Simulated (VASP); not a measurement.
# Ga4Sb3As (P-4m2) in VASP: notebook

Runs on Ga4Sb3As. Level: PBEsol. Tasks: single point.

All numbers are computed with VASP 6.6.1; they aren't measurements. Logs are shortened: lines on timing, memory, paths and dates and some standing lists are left out, and cuts for length are marked.

### 1 The cell of the first run

Symmetry: P-4m2, No. 115, tetragonal system. The conventional cell has a = 4.002 Å, b = 4.002 Å, c = 12.510 Å, α = 90.00°, β = 90.00°, γ = 90.00°. Within 3.2 Å of Ga (site symmetry 2mm) lie 2 As at 2.45 Å and 2 Sb at 2.57 Å. Within 3.4 Å of Ga (site symmetry 2mm) lie 4 Sb at 2.57 Å. Within 3.2 Å of As (site symmetry -4m2) lie 4 Ga at 2.45 Å. Sb (site symmetry -4m2) has 4 Ga at 2.57 Å within 3.4 Å. Sb (site symmetry 2mm) has 4 Ga at 2.57 Å within 3.4 Å.

### 2 Single point, PBEsol

Contents of INCAR:

```
SYSTEM = Ga4Sb3As
PREC = Accurate
ENCUT = 400
EDIFF = 1E-6
ISMEAR = -1
SIGMA = 0.05
LREAL = .False.
LASPH = .True.
NELM = 120
ALGO = Normal
ISIF = 2
LWAVE = .False.
LCHARG = .False.
GGA = PS
NBANDS = 46
GGA_COMPAT = .False.
```

Contents of KPOINTS:

```
Automatic mesh
0
Gamma
  6 6 2
  0 0 0
```

Contents of POSCAR:

```
Ga4Sb3As
1.0
    2.8300000000      2.8300000000      0.0000000000
   -2.8300000000      2.8300000000      0.0000000000
    0.0000000000      0.0000000000     12.5101580000
Ga As Sb
4 1 3
Direct
    0.0000000000      0.0000000000      0.0000000000
    0.0000000000      0.0000000000      0.4841440000
    0.5000000000      0.5000000000      0.2262160000
    0.5000000000      0.5000000000      0.7420720000
    0.5000000000      0.0000000000      0.1131080000
    0.5000000000      0.0000000000      0.6131080000
    0.0000000000      0.5000000000      0.3551800000
    0.0000000000      0.5000000000      0.8710360000
```

Potentials or basis: VASP PAW PBE potentials, release 64 (Ga_d, As, Sb).

Run with:

```console
$ cat potpaw_PBE.64/Ga_d/POTCAR potpaw_PBE.64/As/POTCAR potpaw_PBE.64/Sb/POTCAR > POTCAR
$ mpirun -np 1 vasp_std > vasp.out
```

OUTCAR:

```text
SYSTEM = Ga4Sb3As
   PREC = Accurate
   ENCUT = 400
   EDIFF = 1E-6
   ISMEAR = -1
   LREAL = .False.
   LASPH = .True.
   NELM = 120
   ISIF = 2
   GGA = PS

 ion  position               nearest neighbor table
   1  0.000  0.000  0.000-   5 2.45   5 2.45   8 2.57   8 2.57
   2  0.000  0.000  0.484-   6 2.57   6 2.57   7 2.57   7 2.57
   3  0.500  0.500  0.226-   5 2.45   5 2.45   7 2.57   7 2.57
   4  0.500  0.500  0.742-   8 2.57   8 2.57   6 2.57   6 2.57
   5  0.500  0.000  0.113-   1 2.45   1 2.45   3 2.45   3 2.45
   6  0.500  0.000  0.613-   2 2.57   2 2.57   4 2.57   4 2.57
   7  0.000  0.500  0.355-   3 2.57   3 2.57   2 2.57   2 2.57
   8  0.000  0.500  0.871-   4 2.57   4 2.57   1 2.57   1 2.57

  LATTYP: Found a simple tetragonal cell.
 ALAT       =     4.0022243815
 C/A-ratio  =     3.1258012564

  Lattice vectors:

 A1 = (   2.8300000000,   2.8300000000,   0.0000000000)
 A2 = (  -2.8300000000,   2.8300000000,   0.0000000000)
 A3 = (   0.0000000000,   0.0000000000,  12.5101580000)

Analysis of symmetry for initial positions (statically):
=====================================================================
 Subroutine PRICEL returns:
 Original cell was already a primitive cell.

 Routine SETGRP: Setting up the symmetry group for a
 simple tetragonal supercell.

 Subroutine GETGRP returns: Found  8 space group operations
 (whereof  4 operations were pure point group operations)
 out of a pool of 16 trial point group operations.

The static configuration has the point symmetry C_2v.
 The point group associated with its full space group is D_2d.

Analysis of symmetry for dynamics (positions and initial velocities):
=====================================================================
 Subroutine PRICEL returns:
 Original cell was already a primitive cell.

 Routine SETGRP: Setting up the symmetry group for a
 simple tetragonal supercell.

 Subroutine GETGRP returns: Found  8 space group operations
 (whereof  4 operations were pure point group operations)
 out of a pool of 16 trial point group operations.

The dynamic configuration has the point symmetry C_2v.
 The point group associated with its full space group is D_2d.

 Subroutine INISYM returns: Found  8 space group operations
 (whereof  4 operations are pure point group operations),
 and found     1 'primitive' translations

----------------------------------------------------------------------------------------

                                     Primitive cell

  volume of cell :     200.3852

  direct lattice vectors                    reciprocal lattice vectors
     2.830000000  2.830000000  0.000000000     0.176678445  0.176678445  0.000000000
    -2.830000000  2.830000000  0.000000000    -0.176678445  0.176678445  0.000000000
     0.000000000  0.000000000 12.510158000     0.000000000  0.000000000  0.079935042

  length of vectors
     4.002224382  4.002224382 12.510158000     0.249861053  0.249861053  0.079935042

  position of ions in fractional coordinates (direct lattice)
     0.000000000  0.000000000  0.000000000
     0.000000000  0.000000000  0.484144000
     0.500000000  0.500000000  0.226216000
     0.500000000  0.500000000  0.742072000
     0.500000000  0.000000000  0.113108000
     0.500000000  0.000000000  0.613108000
     0.000000000  0.500000000  0.355180000
     0.000000000  0.500000000  0.871036000

  ion indices of the primitive-cell ions
   primitive index   ion index
                 1           1
                 2           2
                 3           3
                 4           4
                 5           5
                 6           6
                 7           7
                 8           8

----------------------------------------------------------------------------------------

 KPOINTS: Automatic mesh

Automatic generation of k-mesh.
 Grid dimensions read from file:
 generate k-points for:    6    6    2

 Generating k-lattice:

  Cartesian coordinates                     Fractional coordinates (reciprocal lattice)
     0.029446408  0.029446408  0.000000000     0.166666667  0.000000000  0.000000000
    -0.029446408  0.029446408  0.000000000     0.000000000  0.166666667  0.000000000
     0.000000000  0.000000000  0.039967521     0.000000000  0.000000000  0.500000000

  Length of vectors
     0.041643509  0.041643509  0.039967521

  Shift w.r.t. Gamma in fractional coordinates (k-lattice)
     0.000000000  0.000000000  0.000000000

 Subroutine IBZKPT returns following result:
 ===========================================

 Found     20 irreducible k-points:

 Following reciprocal coordinates:
            Coordinates               Weight
  0.000000  0.000000  0.000000      1.000000
  0.166667  0.000000  0.000000      4.000000
  0.333333  0.000000  0.000000      4.000000
  0.500000  0.000000  0.000000      2.000000
  0.166667  0.166667  0.000000      4.000000
  0.333333  0.166667  0.000000      8.000000
[... 12 lines left out ...]
  0.500000  0.333333  0.500000      4.000000
  0.500000  0.500000  0.500000      1.000000
   k-points           NKPTS =     20   k-points in BZ     NKDIM =     20   number of bands    NBANDS=     46
   number of dos      NEDOS =    301   number of ions     NIONS =      8
   total plane-waves  NPLWV =  65856
   dimension x,y,z NGX =    28 NGY =   28 NGZ =   84
   dimension x,y,z NGXF=    56 NGYF=   56 NGZF=  168
   ions per type =               4   1   3
   NGX,Y,Z   is equivalent  to a cutoff of  11.63, 11.63, 11.16 a.u.
   NGXF,Y,Z  is equivalent  to a cutoff of  23.26, 23.26, 22.33 a.u.
 SYSTEM =  Ga4Sb3As
   PREC   = accura    normal or accurate (medium, high low for compatibility)
   ISTART =      0    job   : 0-new  1-cont  2-samecut
   ICHARG =      2    charge: 1-file 2-atom 10-const
   ISPIN  =      1    spin polarized calculation?
   LNONCOLLINEAR =      F non collinear calculations
   LSORBIT =      F    spin-orbit coupling
   LASPH  =      T    aspherical Exc in radial PAW
   ENCUT  =  400.0 eV  29.40 Ry    5.42 a.u.   6.53  6.53 20.40*2*pi/ulx,y,z
   NELM   =    120;   NELMIN=  2; NELMDL= -5     # of ELM steps
   EDIFF  = 0.1E-05   stopping-criterion for ELM
   LREAL  =      F    real-space projection
   EDIFFG = 0.1E-04   stopping-criterion for IOM
   NSW    =      0    number of steps for IOM
   IBRION =     -1    ionic relax: 0-MD 1-quasi-New 2-CG
   NFREE  =      0    steps in history (QN), initial steepest desc. (CG)
   ISIF   =      2    stress and relaxation
   ISYM   =      2    0-nonsym 1-usesym 2-fastsym
   POTIM  = 0.5000    time-step for ionic-motion
   TEBEG  =    0.0;   TEEND  =   0.0 temperature during run
   PSTRESS=    0.0 pullay stress
   NELECT =      72.0000    total number of electrons
   NUPDOWN=      -1.0000    fix difference up-down
   EMIN   =  10.00;   EMAX   =-10.00  energy-range for DOS
   EFERMI =   0.00;   METHOD = LEGACY
   ISMEAR =    -1;   SIGMA  =   0.05  broadening in eV -4-tet -1-fermi 0-gaus
   EFERMI_NEDOS =   21; number of points for ismear=-14 and -15
   IALGO  =     38    algorithm
   IMIX   =      4    mixing-type and parameters
     AMIX     =   0.40;   BMIX     =  1.00
     AMIX_MAG =   1.60;   BMIX_MAG =  1.00
  volume/ion in A,a.u.               =      25.05       169.03
  Fermi-wavevector in a.u.,A,eV,Ry     =   1.163850  2.199358 18.429737  1.354547
  Thomas-Fermi vector in A             =   2.300395
   LORBIT       =      0    0 simple, 1 ext, 2 COOP (PROOUT), +10 PAW based schemes
   GGA     = PS    functional components
   LHFCALC =     F    Hartree Fock is set to
   AEXX    =    0.0000 exact exchange contribution
   IVDW    =     0    specifies the selected vdW correction
   LEPSILON=     F    determine dielectric tensor
   LRPA    =     F    only Hartree local field effects (RPA)
 non-spin polarized calculation
  energy-cutoff  :      400.00
  volume of cell :      200.39
 maximum number of plane-waves:      3697
 NGX is ok and might be reduce to    28

 number of electron      72.0000033 magnetization

 Free energy of the ion-electron system (eV)
  ---------------------------------------------------
  ext. energy  EPLUGINS =         0.00000000
  ---------------------------------------------------
  free energy    TOTEN  =       -32.85342824 eV

  energy without entropy =      -32.84637248  energy(sigma->0) =      -32.84990036

 E-fermi :   5.6633     XC(G=0):  -9.7389

 val. band max:        5.5997828764   @ k =   0.1667   0.0000   0.0000
 cond. band min:       5.6640867495   @ k =   0.0000   0.0000   0.0000
 fundamental gap:      0.0643038731
 Fermi energy:         5.6633316602

 k-point     1 :       0.0000    0.0000    0.0000
  band No.  band energies     occupation
      1      -9.8703      2.00000
      2      -9.8095      2.00000
      3      -9.7800      2.00000
      4      -9.7800      2.00000
      5      -9.7775      2.00000
      6      -9.7550      2.00000
[... 38 lines left out ...]
     45       8.3814      0.00000
     46       8.6785      0.00000

 k-point     2 :       0.1667    0.0000    0.0000
  band No.  band energies     occupation
      1      -9.8687      2.00000
      2      -9.8076      2.00000
      3      -9.7909      2.00000
      4      -9.7780      2.00000
      5      -9.7725      2.00000
      6      -9.7614      2.00000
[... 38 lines left out ...]
     45       8.9812      0.00000
     46       9.8108      0.00000

 k-point     3 :       0.3333    0.0000    0.0000
  band No.  band energies     occupation
      1      -9.8699      2.00000
      2      -9.8154      2.00000
      3      -9.7980      2.00000
      4      -9.7732      2.00000
      5      -9.7722      2.00000
      6      -9.7672      2.00000
[... 822 lines left out ...]
     45      10.5072      0.00000
     46      10.6739      0.00000

 k-point    20 :       0.5000    0.5000    0.5000
  band No.  band energies     occupation
      1      -9.8984      2.00000
      2      -9.8365      2.00000
      3      -9.8252      2.00000
      4      -9.7955      2.00000
      5      -9.7485      2.00000
      6      -9.7474      2.00000
[... 38 lines left out ...]
     45      11.6872      0.00000
     46      11.7739      0.00000

------------------------ aborting loop because EDIFF is reached ----------------------------------------

  FORCE on cell =-STRESS in cart. coord.  units (eV):
  Direction    XX          YY          ZZ          XY          YZ          ZX
  --------------------------------------------------------------------------------------
  -------------------------------------------------------------------------------------
  Total        8.5209945      8.5209945      1.1445781      0.0000000      0.0000000      0.0000000
  in kB       68.1295004     68.1295004      9.1514597      0.0000000      0.0000000      0.0000000
  external PRESSURE =      48.4701535 kB  Pullay stress =       0.0000000 kB

 VOLUME and BASIS-vectors are now :
 -----------------------------------------------------------------------------
  energy-cutoff  :      400.00
  volume of cell :      200.39
      direct lattice vectors                 reciprocal lattice vectors
     2.830000000  2.830000000  0.000000000     0.176678445  0.176678445  0.000000000
    -2.830000000  2.830000000  0.000000000    -0.176678445  0.176678445  0.000000000
     0.000000000  0.000000000 12.510158000     0.000000000  0.000000000  0.079935042

 POSITION                                       TOTAL-FORCE (eV/Angst)
 -----------------------------------------------------------------------------------
      0.00000      0.00000      0.00000         0.000000     -0.000000      0.127381
      0.00000      0.00000      6.05672        -0.000000     -0.000000     -0.031406
      0.00000      2.83000      2.83000         0.000000      0.000000     -0.127381
      0.00000      2.83000      9.28344        -0.000000     -0.000000      0.031406
      1.41500      1.41500      1.41500         0.000000      0.000000      0.000000
      1.41500      1.41500      7.67008         0.000000      0.000000      0.000000
     -1.41500      1.41500      4.44336         0.000000      0.000000      0.063733
     -1.41500      1.41500     10.89680        -0.000000      0.000000     -0.063733
 -----------------------------------------------------------------------------------
    total drift:                               -0.000000      0.000000      0.000005

  FREE ENERGIE OF THE ION-ELECTRON SYSTEM (eV)
  ---------------------------------------------------
  free  energy   TOTEN  =       -32.8534282417 eV

  energy  without entropy=      -32.8463724796  energy(sigma->0) =      -32.84990036
```

It took 1.8 min on 1 thread of Intel Xeon (Emerald Rapids), shared host; peak memory 0.3 GiB.

Results:

- Free energy: -32.8534 eV
- Pressure: 4.8 GPa
- Largest force: 0.127 eV/Å
- Band gap on the k mesh: zero (bands 36 and 37 overlap by 0.08 eV)

Forces in eV/Å, atoms in the order of the input:
```
Ga   0.000  0.000  0.127
Ga   0.000  0.000 -0.031
Ga   0.000  0.000 -0.127
Ga   0.000  0.000  0.031
As   0.000  0.000  0.000
Sb   0.000  0.000  0.000
Sb   0.000  0.000  0.064
Sb   0.000  0.000 -0.064
```

Caveat: the stress differs along the axes, from 1 to 7 GPa; semilocal functionals underestimate gaps, and a narrow one can read as zero; the PAW data sets were made with another functional, which shifts forces and pressure a little; spin-orbit coupling is left out, which moves the levels of the heavy elements.

### 3 Single point, PBEsol

This run uses another cell than the first one, of 25.27 Å³/atom.

Contents of INCAR:

```
  PREC = Accurate
  ENCUT = 400
  EDIFF = 1E-6
  ISMEAR = -1
  SIGMA = 0.05
  LREAL = F
  LASPH = T
  NELM = 120
  ALGO = Normal
  ISIF = 2
  LWAVE = F
  LCHARG = F
  GGA = PS
  NBANDS = 46
  GGA_COMPAT = F
```

Contents of KPOINTS:

```
regular mesh
0
Gamma
  6 6 2
```

Contents of POSCAR:

```
Ga4Sb3As
1.0
    2.8300000000      2.8300000000      0.0000000000
   -2.8300000000      2.8300000000      0.0000000000
    0.0000000000      0.0000000000     12.6224522636
Ga As Sb
4 1 3
Direct
    0.0000000000      0.0000000000      0.0008490000
    0.0000000000      0.0000000000      0.4838230000
    0.5000000000      0.5000000000      0.2253670000
    0.5000000000      0.5000000000      0.7423930000
    0.5000000000      0.0000000000      0.1131080000
    0.5000000000      0.0000000000      0.6131080000
    0.0000000000      0.5000000000      0.3551270000
    0.0000000000      0.5000000000      0.8710890000
```

Potentials or basis: VASP PAW PBE potentials, release 64 (Ga_d, As, Sb).

Run with:

```console
$ cat potpaw_PBE.64/Ga_d/POTCAR potpaw_PBE.64/As/POTCAR potpaw_PBE.64/Sb/POTCAR > POTCAR
$ mpirun -np 1 vasp_std > vasp.out
```

It took 1.9 min on 1 thread of Intel Xeon (Emerald Rapids), shared host; peak memory 0.3 GiB.

Results (log left out):

| Property | Result |
| --- | --- |
| Free energy | -32.8614 eV |
| Pressure | 4.2 GPa |
| Largest force | 0.005 eV/Å |
| Band gap on the k mesh | zero (bands 36 and 37 overlap by 0.15 eV) |

Forces on the atoms (eV/Å):
```
Ga   0.000  0.000 -0.003
Ga   0.000  0.000  0.005
Ga   0.000  0.000  0.003
Ga   0.000  0.000 -0.005
As   0.000  0.000  0.000
Sb   0.000  0.000  0.000
Sb   0.000  0.000 -0.004
Sb   0.000  0.000  0.004
```

Stress tensor (GPa, compression positive):
```
 6.29  0.00  0.00
 0.00  6.29  0.00
 0.00  0.00 -0.12
```

Levels at points of the mesh, in eV from the Fermi level:
```tsv
k point	band 32	band 33	band 34	band 35	band 36	band 37	band 38	band 39	band 40	band 41
(0.00, 0.00, 0.00)	-1.51	-1.51	-0.85	-0.03	0.02	0.02	1.10	1.32	1.58	1.71
(0.50, 0.00, 0.00)	-2.03	-1.94	-0.85	-0.82	-0.78	-0.12	0.27	2.12	2.73	3.46
(0.50, 0.50, 0.00)	-3.75	-3.41	-3.41	-3.36	-3.19	0.33	0.33	0.48	0.58	2.90
(0.00, 0.00, 0.50)	-2.17	-0.87	-0.87	-0.52	-0.52	0.95	1.04	1.62	1.80	1.94
(0.50, 0.00, 0.50)	-3.18	-1.94	-0.83	-0.82	-0.80	0.96	1.44	1.53	1.77	3.31
(0.50, 0.50, 0.50)	-3.72	-3.72	-3.57	-3.49	-3.43	1.15	1.15	1.34	1.36	1.36
```

Caveat: the stress differs along the axes, from -0 to 6 GPa; semilocal functionals underestimate gaps, and a narrow one can read as zero; the PAW data sets were made with another functional, which shifts forces and pressure a little; spin-orbit coupling is left out, which moves the levels of the heavy elements.

The gap in the log of VASP goes by the Fermi energy; the results here count the filled bands.